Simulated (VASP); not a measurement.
# BP in VASP: single point with PBEsol+D4

Aim: the single point of BP with PBEsol+D4.

Everything below comes from runs of VASP 6.6.1. Logs are shortened: lines on timing, memory, paths and dates and some standing lists are left out, and cuts for length are marked.

### 1 The cell of the first run

The cell holds a slab with vacuum, 2 atoms: a = 3.163 Å, b = 3.163 Å, c = 21.340 Å, α = 90.00°, β = 90.00°, γ = 120.00°.

### 2 Single point, PBEsol+D4

INCAR

```
  PREC = Accurate
  ENCUT = 420
  EDIFF = 1E-6
  ISMEAR = 0
  SIGMA = 0.04
  LREAL = F
  LASPH = T
  NELM = 120
  ALGO = Normal
  ISIF = 2
  LWAVE = F
  LCHARG = F
  LDIPOL = T
  IDIPOL = 3
  DIPOL = 0.5 0.5 0.646
  GGA = PS
  IVDW = 13
  NBANDS = 11
  GGA_COMPAT = F
  NELMDL = -8
```

KPOINTS

```
Automatic mesh
0
Gamma
  12 12 1
```

POSCAR

```
BP
1.0
    3.1631427150      0.0000000000      0.0000000000
   -1.5815713575      2.7393619470      0.0000000000
    0.0000000000      0.0000000000     21.3400000000
B P
1 1
Direct
    0.0000000000      0.0000000000      0.6464796285
    0.3333333333      0.6666666667      0.6459185592
```

Potentials or basis: VASP PAW PBE potentials, release 64 (B, P).

Run with:

```bash
$ cat potpaw_PBE.64/B/POTCAR potpaw_PBE.64/P/POTCAR > POTCAR
$ mpirun -np 1 vasp_std > vasp.out
```

OUTCAR:

```text
PREC = Accurate
   ENCUT = 420
   EDIFF = 1E-6
   ISMEAR = 0
   LREAL = F
   LASPH = T
   NELM = 120
   ISIF = 2
   GGA = PS
   IVDW = 13
   NELMDL = -8

 ion  position               nearest neighbor table
   1  0.000  0.000  0.646-   2 1.83   2 1.83   2 1.83
   2  0.333  0.667  0.646-   1 1.83   1 1.83   1 1.83

  LATTYP: Found a hexagonal cell.
 ALAT       =     3.1631427150
 C/A-ratio  =     6.7464550046

  Lattice vectors:

 A1 = (   3.1631427150,   0.0000000000,   0.0000000000)
 A2 = (  -1.5815713575,   2.7393619470,   0.0000000000)
 A3 = (   0.0000000000,   0.0000000000,  21.3400000000)

Analysis of symmetry for initial positions (statically):
=====================================================================
 Subroutine PRICEL returns:
 Original cell was already a primitive cell.

 Routine SETGRP: Setting up the symmetry group for a
 hexagonal supercell.

 Subroutine GETGRP returns: Found  6 space group operations
 (whereof  6 operations were pure point group operations)
 out of a pool of 24 trial point group operations.

The static configuration has the point symmetry C_3v.

Analysis of symmetry for dynamics (positions and initial velocities):
=====================================================================
 Subroutine PRICEL returns:
 Original cell was already a primitive cell.

 Routine SETGRP: Setting up the symmetry group for a
 hexagonal supercell.

 Subroutine GETGRP returns: Found  6 space group operations
 (whereof  6 operations were pure point group operations)
 out of a pool of 24 trial point group operations.

The dynamic configuration has the point symmetry C_3v.

 Subroutine INISYM returns: Found  6 space group operations
 (whereof  6 operations are pure point group operations),
 and found     1 'primitive' translations

----------------------------------------------------------------------------------------

                                     Primitive cell

  volume of cell :     184.9109

  direct lattice vectors                    reciprocal lattice vectors
     3.163142715  0.000000000  0.000000000     0.316141284  0.182524256  0.000000000
    -1.581571358  2.739361947  0.000000000     0.000000000  0.365048511  0.000000000
     0.000000000  0.000000000 21.340000000     0.000000000  0.000000000  0.046860356

  length of vectors
     3.163142715  3.163142715 21.340000000     0.365048511  0.365048511  0.046860356

  position of ions in fractional coordinates (direct lattice)
     0.000000000  0.000000000  0.646479629
     0.333333333  0.666666667  0.645918559

  ion indices of the primitive-cell ions
   primitive index   ion index
                 1           1
                 2           2

----------------------------------------------------------------------------------------

 KPOINTS: Automatic mesh

Automatic generation of k-mesh.
 Grid dimensions read from file:
 generate k-points for:   12   12    1

 Generating k-lattice:

  Cartesian coordinates                     Fractional coordinates (reciprocal lattice)
     0.026345107  0.015210355  0.000000000     0.083333333  0.000000000  0.000000000
     0.000000000  0.030420709  0.000000000     0.000000000  0.083333333  0.000000000
     0.000000000  0.000000000  0.046860356     0.000000000  0.000000000  1.000000000

  Length of vectors
     0.030420709  0.030420709  0.046860356

  Shift w.r.t. Gamma in fractional coordinates (k-lattice)
     0.000000000  0.000000000  0.000000000

 Subroutine IBZKPT returns following result:
 ===========================================

 Found     19 irreducible k-points:

 Following reciprocal coordinates:
            Coordinates               Weight
  0.000000  0.000000  0.000000      1.000000
  0.083333  0.000000  0.000000      6.000000
  0.166667 -0.000000  0.000000      6.000000
  0.250000  0.000000  0.000000      6.000000
  0.333333  0.000000  0.000000      6.000000
  0.416667 -0.000000  0.000000      6.000000
[... 11 lines left out ...]
  0.333333  0.250000  0.000000     12.000000
  0.333333  0.333333  0.000000      2.000000
   k-points           NKPTS =     19   k-points in BZ     NKDIM =     19   number of bands    NBANDS=     11
   number of dos      NEDOS =    301   number of ions     NIONS =      2
   total plane-waves  NPLWV =  82944
   dimension x,y,z NGX =    24 NGY =   24 NGZ =  144
   dimension x,y,z NGXF=    48 NGYF=   48 NGZF=  288
   ions per type =               1   1
   NGX,Y,Z   is equivalent  to a cutoff of  12.61, 12.61, 11.22 a.u.
   NGXF,Y,Z  is equivalent  to a cutoff of  25.23, 25.23, 22.44 a.u.
 SYSTEM =  unknown system
   PREC   = accura    normal or accurate (medium, high low for compatibility)
   ISTART =      0    job   : 0-new  1-cont  2-samecut
   ICHARG =      2    charge: 1-file 2-atom 10-const
   ISPIN  =      1    spin polarized calculation?
   LNONCOLLINEAR =      F non collinear calculations
   LSORBIT =      F    spin-orbit coupling
   LASPH  =      T    aspherical Exc in radial PAW
   ENCUT  =  420.0 eV  30.87 Ry    5.56 a.u.   5.29  5.29 35.66*2*pi/ulx,y,z
   NELM   =    120;   NELMIN=  2; NELMDL= -8     # of ELM steps
   EDIFF  = 0.1E-05   stopping-criterion for ELM
   LREAL  =      F    real-space projection
   EDIFFG = 0.1E-04   stopping-criterion for IOM
   NSW    =      0    number of steps for IOM
   IBRION =     -1    ionic relax: 0-MD 1-quasi-New 2-CG
   NFREE  =      0    steps in history (QN), initial steepest desc. (CG)
   ISIF   =      2    stress and relaxation
   ISYM   =      2    0-nonsym 1-usesym 2-fastsym
   POTIM  = 0.5000    time-step for ionic-motion
   TEBEG  =    0.0;   TEEND  =   0.0 temperature during run
   PSTRESS=    0.0 pullay stress
   NELECT =       8.0000    total number of electrons
   NUPDOWN=      -1.0000    fix difference up-down
   EMIN   =  10.00;   EMAX   =-10.00  energy-range for DOS
   EFERMI =   0.00;   METHOD = LEGACY
   ISMEAR =     0;   SIGMA  =   0.04  broadening in eV -4-tet -1-fermi 0-gaus
   EFERMI_NEDOS =   21; number of points for ismear=-14 and -15
   IALGO  =     38    algorithm
   IMIX   =      4    mixing-type and parameters
     AMIX     =   0.40;   BMIX     =  1.00
     AMIX_MAG =   1.60;   BMIX_MAG =  1.00
  volume/ion in A,a.u.               =      92.46       623.92
  Fermi-wavevector in a.u.,A,eV,Ry     =   0.574712  1.086049  4.493928  0.330294
  Thomas-Fermi vector in A             =   1.616513
   LORBIT       =      0    0 simple, 1 ext, 2 COOP (PROOUT), +10 PAW based schemes
   GGA     = PS    functional components
   LHFCALC =     F    Hartree Fock is set to
   AEXX    =    0.0000 exact exchange contribution
   IVDW    =    13    specifies the selected vdW correction
   LEPSILON=     F    determine dielectric tensor
   LRPA    =     F    only Hartree local field effects (RPA)
 non-spin polarized calculation
 Gauss-broadening in eV      SIGMA  =   0.04
  energy-cutoff  :      420.00
  volume of cell :      184.91
 maximum number of plane-waves:      3637
 NGX is ok and might be reduce to    24
   NGX = 11   NGY = 11   NGZ = 71

 dipolmoment           0.000000      0.000000     -0.000000 electrons x Angstroem

 number of electron       8.0000001 magnetization

 dipolmoment           0.000000      0.000000      0.000369 electrons x Angstroem

 Free energy of the ion-electron system (eV)
  ---------------------------------------------------
  ext. energy  EPLUGINS =         0.00000000
  ---------------------------------------------------
  free energy    TOTEN  =       -12.69585578 eV

  energy without entropy =      -12.69585578  energy(sigma->0) =      -12.69585578

 E-fermi :  -3.3474     XC(G=0):  -2.0390

 val. band max:       -3.5674060771   @ k =   0.3333   0.3333   0.0000
 cond. band min:      -2.7361806473   @ k =   0.3333   0.3333   0.0000
 fundamental gap:      0.8312254298
 Fermi energy:        -3.3473518879

 k-point     1 :       0.0000    0.0000    0.0000
  band No.  band energies     occupation
      1     -17.4863      2.00000
      2      -7.9418      2.00000
      3      -5.1627      2.00000
      4      -5.1627      2.00000
      5       0.1886      0.00000
      6       1.2012      0.00000
      7       1.2012      0.00000
      8       1.3766      0.00000
      9       1.5790      0.00000
     10       2.4771      0.00000
     11       2.4889      0.00000

 k-point     2 :       0.0833    0.0000    0.0000
  band No.  band energies     occupation
      1     -17.3768      2.00000
      2      -7.8226      2.00000
      3      -5.7041      2.00000
      4      -5.3795      2.00000
      5       0.3098      0.00000
      6       1.0265      0.00000
      7       1.5130      0.00000
      8       1.6522      0.00000
      9       1.7216      0.00000
     10       2.6158      0.00000
     11       2.7622      0.00000

 k-point     3 :       0.1667   -0.0000    0.0000
  band No.  band energies     occupation
      1     -17.0509      2.00000
      2      -7.4676      2.00000
      3      -6.9908      2.00000
      4      -5.8772      2.00000
      5       0.4751      0.00000
      6       0.8389      0.00000
      7       1.9197      0.00000
      8       2.1393      0.00000
      9       2.8475      0.00000
     10       3.0161      0.00000
     11       3.2382      0.00000

 k-point     4 :       0.2500    0.0000    0.0000
  band No.  band energies     occupation
      1     -16.5190      2.00000
      2      -8.5430      2.00000
      3      -6.8868      2.00000
      4      -6.4184      2.00000
      5       0.0872      0.00000
      6       1.4190      0.00000
      7       1.6986      0.00000
      8       2.6180      0.00000
      9       2.8332      0.00000
     10       3.7151      0.00000
     11       3.9338      0.00000

 k-point     5 :       0.3333    0.0000    0.0000
  band No.  band energies     occupation
      1     -15.8089      2.00000
      2     -10.0835      2.00000
      3      -6.8633      2.00000
      4      -6.1075      2.00000
      5      -0.2885      0.00000
      6       0.0212      0.00000
      7       2.3246      0.00000
      8       3.5577      0.00000
      9       3.8030      0.00000
     10       4.6627      0.00000
     11       4.8732      0.00000
[... 141 lines left out ...]
 k-point    16 :       0.4167    0.1667    0.0000
  band No.  band energies     occupation
      1     -14.2932      2.00000
      2     -11.8218      2.00000
      3      -8.6793      2.00000
      4      -4.3388      2.00000
      5      -2.2253      0.00000
      6       1.4367      0.00000
      7       3.9611      0.00000
      8       4.6008      0.00000
      9       5.7000      0.00000
     10       6.7014      0.00000
     11       6.9426      0.00000

 k-point    17 :       0.2500    0.2500    0.0000
  band No.  band energies     occupation
      1     -14.7899      2.00000
      2     -10.7996      2.00000
      3      -9.1089      2.00000
      4      -4.9458      2.00000
      5      -1.2925      0.00000
      6       2.7355      0.00000
      7       3.5842      0.00000
      8       3.6806      0.00000
      9       4.5906      0.00000
     10       5.2674      0.00000
     11       5.3422      0.00000

 k-point    18 :       0.3333    0.2500    0.0000
  band No.  band energies     occupation
      1     -14.1479      2.00000
      2     -11.4848      2.00000
      3      -9.5934      2.00000
      4      -4.1094      2.00000
      5      -2.2429      0.00000
      6       3.0752      0.00000
      7       3.1053      0.00000
      8       4.5945      0.00000
      9       5.7640      0.00000
     10       6.5640      0.00000
     11       6.7192      0.00000

 k-point    19 :       0.3333    0.3333    0.0000
  band No.  band energies     occupation
      1     -13.8708      2.00000
      2     -11.5353      2.00000
      3     -10.0721      2.00000
      4      -3.5674      2.00000
      5      -2.7362      0.00000
      6       2.7049      0.00000
      7       3.9350      0.00000
      8       4.9953      0.00000
      9       6.3508      0.00000
     10       7.3801      0.00000
     11       7.4841      0.00000

------------------------ aborting loop because EDIFF is reached ----------------------------------------

 vacuum level on the upper side and lower side of the slab       (xc-potential included)        -0.109        -0.115

  DFT-D4 for vdW energy calculation

  Edisp (eV):   -0.14269

  FORCE on cell =-STRESS in cart. coord.  units (eV):
  Direction    XX          YY          ZZ          XY          YZ          ZX
  --------------------------------------------------------------------------------------
  -------------------------------------------------------------------------------------
  Total       1.12116     1.12116    -0.00503     0.00000     0.00000     0.00000
  in kB       9.71443     9.71443    -0.04355     0.00000     0.00000     0.00000
  external pressure =        6.46 kB  Pullay stress =        0.00 kB

 VOLUME and BASIS-vectors are now :
 -----------------------------------------------------------------------------
  energy-cutoff  :      420.00
  volume of cell :      184.91
      direct lattice vectors                 reciprocal lattice vectors
     3.163142715  0.000000000  0.000000000     0.316141284  0.182524256  0.000000000
    -1.581571358  2.739361947  0.000000000     0.000000000  0.365048511  0.000000000
     0.000000000  0.000000000 21.340000000     0.000000000  0.000000000  0.046860356

 POSITION                                       TOTAL-FORCE (eV/Angst)
 -----------------------------------------------------------------------------------
      0.00000      0.00000     13.79588         0.000000     -0.000000     -0.029230
     -0.00000      1.82624     13.78390        -0.000000      0.000000      0.029230
 -----------------------------------------------------------------------------------
    total drift:                               -0.000000      0.000000      0.000028

  FREE ENERGIE OF THE ION-ELECTRON SYSTEM (eV)
  ---------------------------------------------------
  free  energy   TOTEN  =       -12.8385453851 eV

  energy  without entropy=      -12.8385453851  energy(sigma->0) =      -12.83854539

 vacuum level on the upper side and lower side of the slab         1.400         1.392
```

It took 43 s on 1 thread of Intel Xeon 8481C, shared host; peak memory 0.26 GiB.

What came out:

```yaml
Free_energy: -12.8385 eV
Largest_force: 0.029 eV/Å
Band_gap_on_the_k_mesh: 0.83 eV
Dispersion_energy_per_atom: -0.071 eV
```

Forces in eV/Å, atoms in the order of the input:
```
B    0.000  0.000 -0.029
P    0.000  0.000  0.029
```

Caveat: the PAW data sets were made with another functional, which shifts forces and pressure a little.
